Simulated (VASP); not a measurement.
# Na16Li (a cell with a defect) in VASP: notebook, part 2 of 2

VASP 6.6.1. The steps go on from the part before.

## (4) Single point, PBE

File INCAR:

```
PREC     = Accurate       # precision mode
ENCUT    = 520            # plane-wave cutoff, eV
EDIFF    = 1E-6           # SCF threshold, eV
ISMEAR   = 0              # smearing method
SIGMA    = 0.05           # smearing width, eV
LREAL    = Auto         
LASPH    = True           # aspherical terms in the spheres
NELM     = 100            # most SCF steps
ALGO     = Normal         # electronic algorithm
ISIF     = 2              # what is computed and relaxed
LWAVE    = False          # write WAVECAR
LCHARG   = False          # write CHGCAR
GGA      = PE             # functional
NBANDS   = 72             # bands
```

File KPOINTS:

```
regular mesh
0
Gamma
  2 2 2
```

File POSCAR:

```
Na16Li
1.0
    8.4600000000      0.0000000000      0.0000000000
    0.0000000000      8.4600000000      0.0000000000
    0.0000000000      0.0000000000      8.4600000000
Na Li
16 1
Direct
   -0.0846239953     -0.0147529551     -0.0735312057
    0.5058612293      0.0074611111      0.0387884161
   -0.0170797872      0.5264530733     -0.0007618203
    0.0268353428     -0.0072703310      0.5199814421
    0.2416146572      0.2964531915      0.2535417258
    0.5399044917      0.4935638298      0.0224079196
    0.4665340426      0.0137816785      0.4722015366
    0.7980626478      0.2286592199      0.2552874704
    0.0071905437      0.5129088652      0.5314619385
    0.2784888889      0.6988366430      0.2718021277
    0.2416332151      0.2351648936      0.7997470449
    0.5147887707      0.4793176123      0.4931717494
    0.7780078014      0.7739073286      0.2648684397
    0.7301208038      0.2467445626      0.7270674941
    0.2631206856      0.7682426714      0.7942855792
    0.7013618203      0.7574633570      0.7177705674
    0.1408644208     -0.0175368794      0.1597663121
```

Potentials or basis: VASP PAW PBE potentials, release 64 (Na_pv, Li_sv).

Started as:

```console
cat potpaw_PBE.64/Na_pv/POTCAR potpaw_PBE.64/Li_sv/POTCAR > POTCAR
mpirun -np 1 vasp_std > vasp.out
```

OUTCAR:

```text
PREC = Accurate
   ENCUT = 520
   EDIFF = 1E-6
   ISMEAR = 0
   LREAL = Auto
   LASPH = True
   NELM = 100
   ISIF = 2
   GGA = PE

 ion  position               nearest neighbor table
   1  0.915  0.985  0.926-
   2  0.506  0.007  0.039-
   3  0.983  0.526  0.999-
   4  0.027  0.993  0.520-
   5  0.242  0.296  0.254-
   6  0.540  0.494  0.022-
[... 9 lines left out ...]
  16  0.701  0.757  0.718-
  17  0.141  0.982  0.160-

  LATTYP: Found a simple cubic cell.
 ALAT       =     8.4600000000

  Lattice vectors:

 A1 = (   8.4600000000,   0.0000000000,   0.0000000000)
 A2 = (   0.0000000000,   8.4600000000,   0.0000000000)
 A3 = (   0.0000000000,   0.0000000000,   8.4600000000)

Analysis of symmetry for initial positions (statically):
=====================================================================
 Subroutine PRICEL returns:
 Original cell was already a primitive cell.

 Routine SETGRP: Setting up the symmetry group for a
 simple cubic supercell.

 Subroutine GETGRP returns: Found  1 space group operations
 (whereof  1 operations were pure point group operations)
 out of a pool of 48 trial point group operations.

The static configuration has the point symmetry C_1 .

Analysis of symmetry for dynamics (positions and initial velocities):
=====================================================================
 Subroutine PRICEL returns:
 Original cell was already a primitive cell.

 Routine SETGRP: Setting up the symmetry group for a
 simple cubic supercell.

 Subroutine GETGRP returns: Found  1 space group operations
 (whereof  1 operations were pure point group operations)
 out of a pool of 48 trial point group operations.

The dynamic configuration has the point symmetry C_1 .
[... 131 lines left out ...]
     AMIX     =   0.40;   BMIX     =  1.00
     AMIX_MAG =   1.60;   BMIX_MAG =  1.00
  volume/ion in A,a.u.               =      35.62       240.36
  Fermi-wavevector in a.u.,A,eV,Ry     =   0.941031  1.778290 12.048484  0.885539
  Thomas-Fermi vector in A             =   2.068501
   LORBIT       =      0    0 simple, 1 ext, 2 COOP (PROOUT), +10 PAW based schemes
   GGA     = PE    functional components
   LHFCALC =     F    Hartree Fock is set to
   AEXX    =    0.0000 exact exchange contribution
   IVDW    =     0    specifies the selected vdW correction
   LEPSILON=     F    determine dielectric tensor
   LRPA    =     F    only Hartree local field effects (RPA)
 non-spin polarized calculation
 Gauss-broadening in eV      SIGMA  =   0.05
  energy-cutoff  :      520.00
  volume of cell :      605.50
 maximum number of plane-waves:     16384
 NGX is ok and might be reduce to    64

 number of electron     115.0000003 magnetization

 Free energy of the ion-electron system (eV)
  ---------------------------------------------------
  ext. energy  EPLUGINS =         0.00000000
  ---------------------------------------------------
  free energy    TOTEN  =       -22.05903708 eV

  energy without entropy =      -22.02261441  energy(sigma->0) =      -22.04082575

 E-fermi :   0.2024     XC(G=0):  -6.5461

 val. band max:        0.1918988749   @ k =   0.5000   0.0000   0.5000
 cond. band min:       0.2238752042   @ k =   0.5000   0.5000   0.0000
 fundamental gap:      0.0319763293
 Fermi energy:         0.2024376135

 k-point     1 :       0.0000    0.0000    0.0000
  band No.  band energies     occupation
      1     -46.8103      2.00000
      2     -24.7246      2.00000
      3     -24.7114      2.00000
      4     -24.6940      2.00000
      5     -24.6760      2.00000
      6     -24.6746      2.00000
[... 565 lines left out ...]
     68       2.5615      0.00000
     69       2.5668      0.00000
 [bands above 69 left out]

------------------------ aborting loop because EDIFF is reached ----------------------------------------

  FORCE on cell =-STRESS in cart. coord.  units (eV):
  Direction    XX          YY          ZZ          XY          YZ          ZX
  --------------------------------------------------------------------------------------
  -------------------------------------------------------------------------------------
  Total        1.3591228      1.7389888      1.0612805     -0.3366223     -0.2005144      1.5771155
  in kB        3.5963189      4.6014666      2.8082106     -0.8907224     -0.5305729      4.1731405
  external PRESSURE =       3.6686654 kB  Pullay stress =       0.0000000 kB

 VOLUME and BASIS-vectors are now :
 -----------------------------------------------------------------------------
  energy-cutoff  :      520.00
  volume of cell :      605.50
      direct lattice vectors                 reciprocal lattice vectors
     8.460000000  0.000000000  0.000000000     0.118203310  0.000000000  0.000000000
     0.000000000  8.460000000  0.000000000     0.000000000  0.118203310  0.000000000
     0.000000000  0.000000000  8.460000000     0.000000000  0.000000000  0.118203310

 POSITION                                       TOTAL-FORCE (eV/Angst)
 -----------------------------------------------------------------------------------
      7.74408      8.33519      7.83793        -0.013500     -0.006584     -0.024432
      4.27959      0.06312      0.32815         0.004459     -0.005566     -0.009778
      8.31551      4.45379      8.45356         0.011996      0.008375      0.006028
      0.22703      8.39849      4.39904         0.000342      0.001293     -0.016977
      2.04406      2.50799      2.14496        -0.009182      0.001459     -0.000201
      4.56759      4.17555      0.18957        -0.006465      0.007564     -0.005650
[... 9 lines left out ...]
      5.93352      6.40814      6.07234        -0.007013     -0.011717     -0.016664
      1.19171      8.31164      1.35162         0.017985      0.002648      0.018831
 -----------------------------------------------------------------------------------
    total drift:                               -0.001228      0.001971      0.002241

  FREE ENERGIE OF THE ION-ELECTRON SYSTEM (eV)
  ---------------------------------------------------
  free  energy   TOTEN  =       -22.0590370805 eV

  energy  without entropy=      -22.0226144100  energy(sigma->0) =      -22.04082575
```

stdout:

```text
POSCAR found type information on POSCAR NaLi
 POSCAR found :  2 types and      17 ions
 scaLAPACK will be used
 LDA part: xc-table for (Slater+PW92), standard interpolation
 POSCAR, INCAR and KPOINTS ok, starting setup
 FFT: planning ... GRIDC
 FFT: planning ... GRID_SOFT
 FFT: planning ... GRID
 WAVECAR not read
 entering main loop
```

Run time: 4.2 min. Hardware: 1 thread of Intel Xeon 6975P-C (Granite Rapids), shared host; peak memory 0.64 GiB.

Results:

```
Free energy            : -22.0590 eV
Largest force          : 0.029 eV/Å
Band gap on the k mesh : zero (an odd number of electrons rules out a gap without spin polarisation)
```

Forces on the atoms (eV/Å):
```
Na  -0.013 -0.007 -0.024
Na   0.004 -0.006 -0.010
Na   0.012  0.008  0.006
Na   0.000  0.001 -0.017
Na  -0.009  0.001  0.000
Na  -0.006  0.008 -0.006
Na  -0.006 -0.003 -0.003
Na   0.018  0.000 -0.002
Na  -0.005  0.002 -0.003
Na   0.002  0.008  0.003
Na  -0.001  0.000  0.011
Na   0.000  0.003  0.005
Na   0.002 -0.004  0.009
Na   0.001 -0.002  0.015
Na  -0.010 -0.002  0.014
Na  -0.007 -0.012 -0.017
Li   0.018  0.003  0.019
```

Caveat: the k points lie up to 0.37 Å⁻¹ apart, too coarse for converged energies and pressures of a metal; the cutoff is under 1.25 times the usual one of these potentials, so pressure, stress and relaxed cells hold a basis-set (Pulay) error.

## (5) Single point, PBE

File INCAR:

```
PREC = Accurate ; ENCUT = 520
EDIFF = 1E-6 ; ISMEAR = 0
SIGMA = 0.05 ; LREAL = Auto
LASPH = True ; NELM = 100
ALGO = Normal ; ISIF = 2
LWAVE = False ; LCHARG = False
GGA = PE ; NBANDS = 72
```

KPOINTS is that of step 4.

File POSCAR:

```
Na16Li
1.0
    8.4600000000      0.0000000000      0.0000000000
    0.0000000000      8.4600000000      0.0000000000
    0.0000000000      0.0000000000      8.4600000000
Na Li
16 1
Direct
   -0.0498800236     -0.0115308511     -0.0399591017
    0.4979494090      0.0045382979      0.0229507092
   -0.0106112293      0.5210988180     -0.0047046099
    0.0102942080     -0.0043217494      0.5115547281
    0.2428934988      0.3040174941      0.2477226950
    0.5238326241      0.4964910165      0.0035944444
    0.4885341608      0.0100085106      0.4959264775
    0.7719264775      0.2307884161      0.2528029551
   -0.0022420804      0.5079522459      0.5217221040
    0.2717320331      0.6929533097      0.2655066194
    0.2404605201      0.2330724586      0.7776920804
    0.5111601655      0.4821659574      0.5033764775
    0.7567913712      0.7702929078      0.2611089835
    0.7436009456      0.2430650118      0.7448843972
    0.2563588652      0.7691458629      0.7711308511
    0.7228182033      0.7595015366      0.7358029551
    0.1869061466     -0.0096342790      0.2066964539
```

Started as:

```console
cat potpaw_PBE.64/Na_pv/POTCAR potpaw_PBE.64/Li_sv/POTCAR > POTCAR
mpirun -np 1 vasp_std > vasp.out
```

It took 6.5 min on 1 thread of Intel Xeon Platinum 8124M at 3.00GHz (Skylake/Cascade Lake), shared host; peak memory 0.65 GiB.

It converged, with:

```
Free energy            : -21.9384 eV
Largest force          : 0.186 eV/Å
Band gap on the k mesh : zero (an odd number of electrons rules out a gap without spin polarisation)
```

Forces on the atoms (eV/Å):
```
Na   0.015 -0.003  0.005
Na   0.076  0.000 -0.030
Na  -0.014  0.004  0.015
Na  -0.039  0.002  0.091
Na   0.030  0.078  0.034
Na  -0.001  0.003  0.007
Na  -0.109  0.002 -0.105
Na   0.058  0.023 -0.005
Na   0.004  0.003 -0.005
Na   0.061 -0.109  0.046
Na   0.009  0.027  0.027
Na   0.010  0.007  0.041
Na   0.038 -0.025 -0.002
Na  -0.008 -0.010  0.000
Na   0.009 -0.027  0.022
Na  -0.007  0.004 -0.011
Li  -0.132  0.020 -0.130
```

Levels at points of the mesh, in eV from the Fermi level:
| k point | band 53 | band 54 | band 55 | band 56 | band 57 | band 58 | band 59 | band 60 | band 61 | band 62 |
| --- | --- | --- | --- | --- | --- | --- | --- | --- | --- | --- |
| (0.00, 0.00, 0.00) | -1.02 | -1.01 | -0.99 | -0.92 | 0.70 | 0.71 | 0.77 | 0.85 | 0.94 | 0.95 |
| (0.50, 0.00, 0.00) | -0.57 | -0.54 | -0.53 | -0.50 | -0.48 | -0.46 | -0.45 | 1.23 | 1.26 | 1.36 |
| (0.00, 0.50, 0.00) | -0.63 | -0.57 | -0.56 | -0.47 | -0.45 | -0.44 | -0.35 | 1.13 | 1.18 | 1.30 |
| (0.00, 0.00, 0.50) | -0.57 | -0.55 | -0.54 | -0.49 | -0.46 | -0.45 | -0.44 | 1.23 | 1.25 | 1.36 |
| (0.50, 0.50, 0.00) | -2.04 | -0.16 | -0.06 | -0.02 | -0.01 | 0.04 | 0.05 | 0.05 | 0.08 | 1.61 |
| (0.00, 0.50, 0.50) | -2.03 | -0.18 | -0.05 | -0.02 | -0.02 | 0.04 | 0.05 | 0.06 | 0.07 | 1.62 |
| (0.50, 0.00, 0.50) | -2.02 | -0.15 | -0.12 | -0.03 | 0.00 | 0.02 | 0.03 | 0.10 | 0.12 | 1.53 |
| (0.50, 0.50, 0.50) | -1.56 | -1.55 | -1.51 | -1.46 | -1.43 | 1.78 | 1.81 | 1.83 | 2.23 | 2.25 |

Caveat: the k points lie up to 0.37 Å⁻¹ apart, too coarse for converged energies and pressures of a metal; the cutoff is under 1.25 times the usual one of these potentials, so pressure, stress and relaxed cells hold a basis-set (Pulay) error.

## (6) The runs side by side

```csv
cell,gap on the mesh (eV),largest force (eV/Å)
"as given, atomic positions A",none,0.02
"as given, atomic positions B",none,0.02
"as given, atomic positions C",none,0.03
"as given, atomic positions D",none,0.19
```

Alike in all rows: task single point; level PBE; potentials or basis VASP PAW PBE potentials, release 64 (Na_pv, Li_sv); no spin polarisation; k mesh 2 × 2 × 2; cutoff (eV) 520; smearing gaussian 0.05 eV.

Caveats: all runs use coarse meshes; the cutoff is under 1.25 times the usual one of these potentials, so pressure, stress and relaxed cells hold a basis-set (Pulay) error.

Absolute energies hang on the potentials; compare differences alone.

The gap in the log of VASP goes by the Fermi energy; the results here count the filled bands.